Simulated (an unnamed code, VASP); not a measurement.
## Two plane-wave programs on Sb

The input POSCAR:

```
Sb
1.0
    3.1224020000      0.0000000000      0.0000000000
    0.0000000000      4.3475180000      0.0000000000
   -0.0389150000      0.0000000000      4.4058520000
Sb
2
Direct
    0.0113890000      0.2500000000      0.2411660000
    0.9886110000      0.7500000000      0.7588340000
```

The input INCAR.step1:

```
SYSTEM = Sb
ALGO = Normal
EDIFF = 1E-5
ENCUT = 440
GGA = PE
GGA_COMPAT = .FALSE.
ISIF = 2
ISMEAR = -1
LASPH = .TRUE.
LCHARG = .FALSE.
LREAL = .FALSE.
LWAVE = .TRUE.
NBANDS = 22
NELM = 120
PREC = Accurate
SIGMA = 0.05
```

INCAR.step2

```
SYSTEM = Sb
AEXX = 0.25
ALGO = Normal
EDIFF = 1E-6
ENCUT = 440
GGA_COMPAT = .FALSE.
ISIF = 2
ISMEAR = -1
ISTART = 1
LASPH = .TRUE.
LCHARG = .FALSE.
LHFCALC = .TRUE.
LMIXTAU = .TRUE.
LREAL = .FALSE.
LWAVE = .FALSE.
METAGGA = R2SCAN
NBANDS = 22
NELM = 120
PREC = Accurate
PRECFOCK = Normal
SIGMA = 0.05
```

File KPOINTS:

```
k-points
0
G
  5 4 4
  0 0 0
```

File input.yaml:

```yaml
crystal:
  lattice:
    - [3.122402, 0.0, 0.0]
    - [0.0, 4.347518, 0.0]
    - [-0.038915, 0.0, 4.405852]
  atoms:
    - { symbol: Sb, position: [0.011389, 0.25, 0.241166] }
    - { symbol: Sb, position: [0.988611, 0.75, 0.758834] }
hamiltonian:
  xc: r2scan0
  pseudopotentials: { kind: paw }
kpoints:
  mp_grid: { grid: [5, 4, 4] }
scf:
  occupations: { method: fermi_dirac, width: 0.05 }
  n_extra_bands: 6
output:
  forces: true
  stress: true
  eigenvalues: true
  dos: { projected: true, de: 0.05 }
```

Alike in both runs: functional r2SCAN0; k mesh 5 × 4 × 4; occupations fermi-dirac, width 0.05 eV; no spin polarisation.

```csv
,VASP,unnamed code
version,VASP 6.6.1,unnamed code
potentials or method,"VASP PAW PBE potentials, release 64 (Sb_d_GW)",unnamed-code PAW
plane-wave cutoff (eV),440,500
valence electrons in the cell,30,30
task,single point,projected density of states
```

```tsv
	VASP	unnamed code	unnamed code less VASP
gap on the k mesh at the Fermi level (eV)	none	none	-
pressure (GPa)	-2.1	-2.0	+0.08
traceless stress, the component that is largest in VASP (GPa)	-2.07	-2.11	-0.038
rms of the force components (eV/Å)	0.102	0.099	-0.0035
```

VASP's potentials were made for PBE, not for r2SCAN0. Atom by atom the forces differ by 0.004 eV/Å (rms over components). A gap of «none» marks a metal or a gap that the smearing closes. The functional is the same, so the differences come from potentials, cutoffs and numerics.

The k mesh is coarse, so the values compare programs but aren't converged. Neither program's run includes spin-orbit coupling.

How long it took:

|  | VASP | unnamed code |
| --- | --- | --- |
| wall time | not given | 44 s |
| run on | 1 core | 2 threads |
| processor | AMD EPYC 9R45 (Zen 5) | Arm Neoverse V2 |
| launch command | `mpirun -np 1 vasp_std > vasp.out` | `dft run input.yaml --threads 2 --pin off --max-ram 5632MiB --backend cpu --events-out ev --progress --plain --runs-dir out` |

Each run was timed once on a shared host, so it is rough. A time includes anything else that the run computed. The unnamed code was a development build.
